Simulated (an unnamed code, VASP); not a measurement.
# FeSi in VASP and in the unnamed code

```
Fe Si
1.0
     4.05920    0.00000    0.00000
     0.00000    4.05920    0.00000
     0.00000    0.00000    4.05920
Fe Si
4 4
Cartesian
  0.5795 0.5795 0.5795
  1.4501 3.4797 2.6091
  2.6091 1.4501 3.4797
  3.4797 2.6091 1.4501
  3.4252 3.4252 3.4252
  2.6637 0.6341 1.3956
  1.3956 2.6637 0.6341
  0.6341 1.3956 2.6637
```

Alike in both runs: task relaxation of the atoms; functional PBE; k mesh 8 × 8 × 8; occupations gaussian, width 0.05 eV; no spin polarisation.

```csv
,VASP,unnamed code
version,VASP 6.6.1,unnamed code
potentials or method,"VASP PAW PBE potentials, release 64 (Fe, Si)","scalar-relativistic, plane waves, PAW"
plane-wave cutoff (eV),520,420
valence electrons in the cell,48,80
```

|  | VASP | unnamed code | unnamed code less VASP |
| --- | --- | --- | --- |
| gap on the k mesh at the Fermi level, each at its own relaxed structure (eV) | 0.15 | 0.15 | +0.004 |

VASP's potentials hold 48 valence electrons a cell and the unnamed code's 80, so a difference there can come from the potentials and not from the codes. The unnamed code's warnings: stress scf threshold loose.

Cost of the runs:

|  | VASP | unnamed code |
| --- | --- | --- |
| wall time | not given | 32 s |
| run on | 1 core | 2 threads |
| processor | Intel Xeon Platinum 8488C (Sapphire Rapids) | Arm Neoverse V1 |
| launch command | `mpirun -np 1 vasp_std > vasp.out` | `dft run input.yaml --threads 2 --pin off --max-ram 5120MiB --backend cpu --events-out ev --progress --plain --runs-dir out` |

Each run was timed once on a shared host, so it is rough. The unnamed code's time covers its whole relaxation, of 4 steps. The unnamed code was a development build. These times show the scale of the cost.
